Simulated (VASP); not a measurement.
Runs of VASP 6.6.1 on Fe. The structure is that of space group P6_3/mmc (No. 194), or close to it. The cells are those of the table. This isn't the form of Fe at room conditions, which is bcc.

```csv
spin,cell,k mesh,gap on the mesh (eV),pressure (GPa),moment (μB)
"collinear, ferromagnetic start","a = 2.557, b = 2.557, c = 8.588 Å, angles 90.0, 90.0, 120.0°, 4 atoms",19 × 19 × 5,none,-0.2,(a)
"collinear, ferrimagnetic start","a = 2.573, b = 2.573, c = 8.838 Å, angles 90.0, 90.0, 120.0°, 4 atoms",16 × 16 × 4,none,-8.6,0.20
"collinear, ferrimagnetic start","a = 2.508, b = 2.508, c = 8.614 Å, angles 90.0, 90.0, 120.0°, 4 atoms",16 × 16 × 4,none,-0.1,0.44
"collinear, ferrimagnetic start","a = 2.541, b = 2.541, c = 8.727 Å, angles 90.0, 90.0, 120.0°, 4 atoms",16 × 16 × 4,none,-4.7,0.31
"collinear, ferrimagnetic start","a = 2.604, b = 2.604, c = 8.945 Å, angles 90.0, 90.0, 120.0°, 4 atoms",16 × 16 × 4,none,(b),0.16
```

Alike in all rows: task single point; level r2SCAN; potentials or basis VASP PAW PBE potentials, release 64 (Fe); cutoff (eV) 520; smearing fermi-dirac 0.05 eV.

Question: Fill in the values left out.

Answer: (a) 11.22; (b) -11.9.

Caveats: the PAW data sets were made with another functional, which shifts forces and pressure a little; the cell stands under tension (at least some runs); the stress differs along the axes, from -14 to -8 GPa (at least some runs).

A gap of «none» marks levels without a gap at the run's occupations.

Run times: 5 timed runs behind this (r2SCAN single point; inputs of 4 atoms) took 16 to 29 min of wall time each (median 22 min), on one MPI rank of Intel Xeon 8259CL or Intel Xeon Platinum 8375C (Ice Lake). Launch command: `mpirun -np 1 vasp_std > vasp.out`. The hosts were shared, so the times are rough.
